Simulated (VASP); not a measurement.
Write the native input for VASP 6.6.1 that does the following.

```yaml
Task: dielectric tensor
Functional: PBEsol
Potentials_or_basis: VASP PAW PBE potentials, release 64 (Cd, S)
Cutoff: 520 eV
k_mesh: 7 × 7 × 5
Occupations: gaussian, width 0.01 eV
Spin: no spin polarisation
Dipole_correction: no
Further_INCAR_settings: ALGO = Normal; EDIFF = 1e-08
```

The structure of CdS lies in POSCAR:

```
CdS
1.0
    4.2611695877      0.0000000000      0.0000000000
   -2.1305847939      3.6902811128      0.0000000000
    0.0000000000      0.0000000000      5.8041729400
Cd S
1 1
Direct
    0.0000000000      0.0000000000      0.4426919200
    0.6666666667      0.3333333333      0.4343080800
```

One way to write it, as run:

INCAR

```
SYSTEM = CdS
PREC = Accurate
ENCUT = 520
EDIFF = 1E-8
ISMEAR = 0
SIGMA = 0.01
LREAL = .False.
LASPH = .True.
NELM = 60
ALGO = Normal
ISIF = 2
LWAVE = .False.
LCHARG = .False.
GGA = PS
LEPSILON = .True.
```

KPOINTS

```
regular mesh
0
Gamma
  7 7 5
  0 0 0
```

Potentials or basis: VASP PAW PBE potentials, release 64 (Cd, S).

Command:

```bash
$ cat potpaw_PBE.64/Cd/POTCAR potpaw_PBE.64/S/POTCAR > POTCAR
$ mpirun -np 1 vasp_std > vasp.out
```

It gave:

The band gap on the k mesh is 1.42 eV. The electronic dielectric tensor (diagonal) is 5.96, 5.96, 1.85 and the born charges (mean of the diagonal) is Cd +2.03; S -2.03 e.

Wall time 7.8 min on 1 thread of Oxide Virtual Turin-like Processor (shared host), peak memory 0.45 GiB.
